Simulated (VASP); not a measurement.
# WS2 (P6_3/mmc) in VASP: single point with PBEsol

Aim: the single point of WS2 with PBEsol.

Program: VASP 6.6.1. These are calculated values, not measurements. Logs are shortened: lines on timing, memory, paths and dates and some standing lists are left out, and cuts for length are marked.

## (1) The cell of the first run

It takes space group P6_3/mmc (No. 194, hexagonal). The conventional cell has a = 3.142 Å, b = 3.142 Å, c = 12.587 Å, α = 90.00°, β = 90.00°, γ = 120.00°. Within 3.2 Å of W (site symmetry -6m2) lie 6 S at 2.40 Å and 6 W at 3.14 Å. Within 3.2 Å of S (site symmetry 3m) lie 3 W at 2.40 Å and 7 S at 3.14 Å.

## (2) Single point, PBEsol

INCAR reads:

```
PREC = Accurate ; ENCUT = 500
EDIFF = 1E-6 ; ISMEAR = 0
SIGMA = 0.1 ; LREAL = False
LASPH = True ; NELM = 120
ALGO = Normal ; ISIF = 2
LWAVE = False ; LCHARG = False
GGA = PS ; NBANDS = 35
GGA_COMPAT = False
```

KPOINTS reads:

```
regular mesh
0
Gamma
  6 6 2
```

POSCAR reads:

```
WS2
1.0
    3.1423807438      0.0000000000      0.0000000000
   -1.5711903719      2.7213815525      0.0000000000
    0.0000000000      0.0000000000     12.5870393874
W S
2 4
Direct
    0.3333333333      0.6666666667      0.2500000000
    0.6666666667      0.3333333333      0.7500000000
    0.3333333333      0.6666666667      0.6251851734
    0.6666666667      0.3333333333      0.1251851734
    0.3333333333      0.6666666667      0.8748148266
    0.6666666667      0.3333333333      0.3748148266
```

Potentials or basis: VASP PAW PBE potentials, release 64 (W_sv, S).

The run is started by

```sh
> cat potpaw_PBE.64/W_sv/POTCAR potpaw_PBE.64/S/POTCAR > POTCAR
> mpirun -np 1 vasp_std > vasp.out
```

OUTCAR:

```text
PREC = Accurate
   ENCUT = 500
   EDIFF = 1E-6
   ISMEAR = 0
   LREAL = False
   LASPH = True
   NELM = 120
   ISIF = 2
   GGA = PS

 ion  position               nearest neighbor table
   1  0.333  0.667  0.250-   4 2.40   6 2.40   4 2.40   6 2.40   4 2.40   6 2.40
   2  0.667  0.333  0.750-   3 2.40   5 2.40   3 2.40   5 2.40   3 2.40   5 2.40
   3  0.333  0.667  0.625-   2 2.40   2 2.40   2 2.40
   4  0.667  0.333  0.125-   1 2.40   1 2.40   1 2.40
   5  0.333  0.667  0.875-   2 2.40   2 2.40   2 2.40
   6  0.667  0.333  0.375-   1 2.40   1 2.40   1 2.40

  LATTYP: Found a hexagonal cell.
 ALAT       =     3.1423807438
 C/A-ratio  =     4.0055742488

  Lattice vectors:

 A1 = (   3.1423807438,   0.0000000000,   0.0000000000)
 A2 = (  -1.5711903719,   2.7213815525,   0.0000000000)
 A3 = (   0.0000000000,   0.0000000000,  12.5870393874)

Analysis of symmetry for initial positions (statically):
=====================================================================
 Subroutine PRICEL returns:
 Original cell was already a primitive cell.

 Routine SETGRP: Setting up the symmetry group for a
 hexagonal supercell.

 Subroutine GETGRP returns: Found 24 space group operations
 (whereof 12 operations were pure point group operations)
 out of a pool of 24 trial point group operations.

The static configuration has the point symmetry D_3d.
 The point group associated with its full space group is D_6h.

Analysis of symmetry for dynamics (positions and initial velocities):
=====================================================================
 Subroutine PRICEL returns:
 Original cell was already a primitive cell.

 Routine SETGRP: Setting up the symmetry group for a
 hexagonal supercell.

 Subroutine GETGRP returns: Found 24 space group operations
 (whereof 12 operations were pure point group operations)
 out of a pool of 24 trial point group operations.

The dynamic configuration has the point symmetry D_3d.
 The point group associated with its full space group is D_6h.

 Subroutine INISYM returns: Found 24 space group operations
 (whereof 12 operations are pure point group operations),
 and found     1 'primitive' translations

----------------------------------------------------------------------------------------

                                     Primitive cell

  volume of cell :     107.6395

  direct lattice vectors                    reciprocal lattice vectors
     3.142380744  0.000000000  0.000000000     0.318230056  0.183730208  0.000000000
    -1.571190372  2.721381553  0.000000000     0.000000000  0.367460417  0.000000000
[... 87 lines left out ...]
   NFREE  =      0    steps in history (QN), initial steepest desc. (CG)
   ISIF   =      2    stress and relaxation
   ISYM   =      2    0-nonsym 1-usesym 2-fastsym
   POTIM  = 0.5000    time-step for ionic-motion
   TEBEG  =    0.0;   TEEND  =   0.0 temperature during run
   PSTRESS=    0.0 pullay stress
   NELECT =      52.0000    total number of electrons
   NUPDOWN=      -1.0000    fix difference up-down
   EMIN   =  10.00;   EMAX   =-10.00  energy-range for DOS
   EFERMI =   0.00;   METHOD = LEGACY
   ISMEAR =     0;   SIGMA  =   0.10  broadening in eV -4-tet -1-fermi 0-gaus
   EFERMI_NEDOS =   21; number of points for ismear=-14 and -15
   IALGO  =     38    algorithm
   IMIX   =      4    mixing-type and parameters
     AMIX     =   0.40;   BMIX     =  1.00
     AMIX_MAG =   1.60;   BMIX_MAG =  1.00
  volume/ion in A,a.u.               =      17.94       121.06
  Fermi-wavevector in a.u.,A,eV,Ry     =   1.284553  2.427453 22.450650  1.650076
  Thomas-Fermi vector in A             =   2.416740
   LORBIT       =      0    0 simple, 1 ext, 2 COOP (PROOUT), +10 PAW based schemes
   GGA     = PS    functional components
   LHFCALC =     F    Hartree Fock is set to
   AEXX    =    0.0000 exact exchange contribution
   IVDW    =     0    specifies the selected vdW correction
   LEPSILON=     F    determine dielectric tensor
   LRPA    =     F    only Hartree local field effects (RPA)
 non-spin polarized calculation
 Gauss-broadening in eV      SIGMA  =   0.10
  energy-cutoff  :      500.00
  volume of cell :      107.64
 maximum number of plane-waves:      2744
 NGX is ok and might be reduce to    24

 number of electron      51.9999998 magnetization

 Free energy of the ion-electron system (eV)
  ---------------------------------------------------
  ext. energy  EPLUGINS =         0.00000000
  ---------------------------------------------------
  free energy    TOTEN  =       -50.54823142 eV

  energy without entropy =      -50.54823142  energy(sigma->0) =      -50.54823142

 E-fermi :   7.5675     XC(G=0): -11.0212

 val. band max:        7.1164224930   @ k =   0.0000   0.0000   0.0000
 cond. band min:       8.1869437308   @ k =   0.1667   0.1667   0.0000
 fundamental gap:      1.0705212378
 Fermi energy:         7.5674561472

 k-point     1 :       0.0000    0.0000    0.0000
  band No.  band energies     occupation
      1     -67.3155      2.00000
      2     -67.3155      2.00000
      3     -31.5984      2.00000
      4     -31.5984      2.00000
      5     -31.3954      2.00000
      6     -31.3954      2.00000
[... 521 lines left out ...]
     34      12.1394      0.00000
     35      13.5978      0.00000

------------------------ aborting loop because EDIFF is reached ----------------------------------------

  FORCE on cell =-STRESS in cart. coord.  units (eV):
  Direction    XX          YY          ZZ          XY          YZ          ZX
  --------------------------------------------------------------------------------------
  -------------------------------------------------------------------------------------
  Total        0.2243659      0.2243659     -0.0605119      0.0000000      0.0000000      0.0000000
  in kB        3.3396092      3.3396092     -0.9006988      0.0000000      0.0000000      0.0000000
  external PRESSURE =       1.9261732 kB  Pullay stress =       0.0000000 kB

 VOLUME and BASIS-vectors are now :
 -----------------------------------------------------------------------------
  energy-cutoff  :      500.00
  volume of cell :      107.64
      direct lattice vectors                 reciprocal lattice vectors
     3.142380744  0.000000000  0.000000000     0.318230056  0.183730208  0.000000000
    -1.571190372  2.721381553  0.000000000     0.000000000  0.367460417  0.000000000
     0.000000000  0.000000000 12.587039387     0.000000000  0.000000000  0.079446800

 POSITION                                       TOTAL-FORCE (eV/Angst)
 -----------------------------------------------------------------------------------
     -0.00000      1.81425      3.14676        -0.000000      0.000000      0.000000
      1.57119      0.90713      9.44028         0.000000     -0.000000      0.000000
     -0.00000      1.81425      7.86923         0.000000     -0.000000      0.024739
      1.57119      0.90713      1.57571        -0.000000     -0.000000      0.024739
     -0.00000      1.81425     11.01133         0.000000      0.000000     -0.024739
      1.57119      0.90713      4.71781        -0.000000      0.000000     -0.024739
 -----------------------------------------------------------------------------------
    total drift:                                0.000000     -0.000000      0.000000

  FREE ENERGIE OF THE ION-ELECTRON SYSTEM (eV)
  ---------------------------------------------------
  free  energy   TOTEN  =       -50.5482314243 eV

  energy  without entropy=      -50.5482314243  energy(sigma->0) =      -50.54823142
```

OSZICAR:

```text
N       E                     dE             d eps       ncg     rms          rms(c)
DAV:   1     0.496609284170E+03    0.49661E+03   -0.27721E+04  1076   0.144E+03
DAV:   2    -0.214434653094E+02   -0.51805E+03   -0.50113E+03  1187   0.402E+02
DAV:   3    -0.523954199913E+02   -0.30952E+02   -0.30449E+02  1226   0.932E+01
DAV:   4    -0.530929571130E+02   -0.69754E+00   -0.69531E+00  1181   0.145E+01
DAV:   5    -0.531069659557E+02   -0.14009E-01   -0.14004E-01  1168   0.222E+00    0.397E+01
DAV:   6    -0.509250360801E+02    0.21819E+01   -0.72504E+00  1126   0.181E+01    0.166E+01
DAV:   7    -0.506914976385E+02    0.23354E+00   -0.23754E+00  1077   0.787E+00    0.645E+00
DAV:   8    -0.505503239055E+02    0.14117E+00   -0.39021E-01  1145   0.425E+00    0.208E+00
DAV:   9    -0.505510552036E+02   -0.73130E-03   -0.47659E-02  1206   0.111E+00    0.113E+00
DAV:  10    -0.505487471387E+02    0.23081E-02   -0.24698E-02  1172   0.102E+00    0.449E-01
DAV:  11    -0.505482318598E+02    0.51528E-03   -0.42159E-03  1062   0.396E-01    0.175E-01
DAV:  12    -0.505482161408E+02    0.15719E-04   -0.17000E-04  1138   0.760E-02    0.643E-02
DAV:  13    -0.505482292430E+02   -0.13102E-04   -0.21671E-05  1097   0.274E-02    0.433E-02
DAV:  14    -0.505482322624E+02   -0.30194E-05   -0.15674E-05  1037   0.226E-02    0.281E-02
DAV:  15    -0.505482314243E+02    0.83815E-06   -0.29569E-06   862   0.123E-02
   1 F= -.50548231E+02 E0= -.50548231E+02  d E =-.114599E-11
```

stdout:

```text
POSCAR found type information on POSCAR W S
 POSCAR found :  2 types and       6 ions
 scaLAPACK will be used
 -----------------------------------------------------------------------------
|                                                                             |
|                                                                             |
|     You enforced a specific xc type in the INCAR file but a different       |
|     I HOPE YOU KNOW WHAT YOU ARE DOING!                                     |
|                                                                             |
 -----------------------------------------------------------------------------

 LDA part: xc-table for (Slater+PW92), standard interpolation
 POSCAR, INCAR and KPOINTS ok, starting setup
 FFT: planning ... GRIDC
 FFT: planning ... GRID_SOFT
 FFT: planning ... GRID
 WAVECAR not read
 entering main loop
```

It took 44 s on 1 thread of Intel Xeon 8481C, shared host; peak memory 0.24 GiB.

Results:

```
Free energy            : -50.5482 eV
Pressure               : 0.2 GPa
Largest force          : 0.025 eV/Å
Band gap on the k mesh : 1.07 eV (least direct gap 1.88 eV)
```

Forces on the atoms (eV/Å):
```
W    0.000  0.000  0.000
W    0.000  0.000  0.000
S    0.000  0.000  0.025
S    0.000  0.000  0.025
S    0.000  0.000 -0.025
S    0.000  0.000 -0.025
```

Stress tensor (GPa, compression positive):
```
 0.33  0.00  0.00
 0.00  0.33  0.00
 0.00  0.00 -0.09
```

Levels at points of the mesh, in eV from the valence-band top:
```
           k point  band 22  band 23  band 24  band 25  band 26  band 27  band 28  band 29  band 30  band 31
(0.00, 0.00, 0.00)    -2.06    -2.06    -1.60    -1.17     0.00     2.45     2.45     2.46     2.46     2.55
(0.50, 0.00, 0.00)    -2.70    -1.79    -1.63    -1.60    -1.46     2.48     2.51     2.73     3.03     3.22
(0.00, 0.00, 0.50)    -2.08    -2.08    -2.08    -0.33    -0.33     2.45     2.45     2.45     2.45     2.63
(0.50, 0.00, 0.50)    -2.79    -1.71    -1.71    -1.52    -1.52     2.50     2.50     2.90     2.90     3.51
```

Caveat: the PAW data sets were made with another functional, which shifts forces and pressure a little; spin-orbit coupling is left out, which moves the levels of the heavy elements; this functional lacks dispersion, which binds layers or chains, so the pressure and a relaxed spacing across them are unreliable.
